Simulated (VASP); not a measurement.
# Si2W: electric field gradients with PBE

Si2W:

```
Si W
1.0
    -1.55054    1.62934    3.94000
     1.62934   -1.55054    3.94000
     1.58266    1.58266   -3.90788
Si W
2 1
Direct
  0.33300 0.33300 0.00000
  0.66700 0.66700 0.00000
  0.00000 0.00000 0.00000
```

This cell differs from its parent crystal: equal xy, yz and zx shear strains of +2 %.

```
Program                : VASP 6.6.1
Task                   : electric field gradients
Functional             : PBE
Potentials or basis    : VASP PAW PBE potentials, release 64 (Si, W_sv)
Cutoff                 : 400 eV
k mesh                 : 11 × 11 × 14
Occupations            : fermi-dirac, width 0.05 eV
Spin                   : no spin polarisation
Dipole correction      : no
Further INCAR settings : ALGO = Normal; EDIFF = 1e-08; NBANDS = 18
```

| Property | Result |
| --- | --- |
| Pressure | 2.1 GPa |
| Largest force | 0.206 eV/Å |
| Band gap on the k mesh | zero (bands 11 and 12 overlap by 1.15 eV) |
| Largest electric field gradient by atom | Si -10.3; W -130.8 V/Å² |

Forces on the atoms (eV/Å):
```
Si   0.014  0.014  0.205
Si  -0.014 -0.014 -0.205
W    0.000  0.000  0.000
```

Stress tensor (GPa, compression positive):
```
 2.95 -3.90 -3.92
-3.90  2.95 -3.92
-3.92 -3.92  0.25
```

Levels at points of the mesh, in eV from the Fermi level:
```
           k point  band 8  band 9  band 10  band 11  band 12  band 13  band 14  band 15
(0.00, 0.00, 0.00)   -3.35   -2.94    -2.71     0.65     2.58     2.82     3.23     3.26
(0.00, 0.00, 0.50)   -5.37   -5.14    -3.26    -1.59     2.44     2.97     3.13     3.77
```

Electric field gradients, principal values (V/Å²):
```
atom   least  middle  greatest (by size)
1 Si   0.148  10.134             -10.282
2 Si   0.148  10.134             -10.282
 3 W  31.557  99.249            -130.806
```

It took 8.5 min on 1 thread of Oxide Virtual Turin-like Processor (shared host), peak memory 0.31 GiB.

Caveat: the cell differs from its parent crystal (equal xy, yz and zx shear strains of +2 %); without QUAD_EFG the Cq values of the log hold for a quadrupole moment of 1 mb, not for the nuclei; spin-orbit coupling is left out, which moves the levels of the heavy elements.
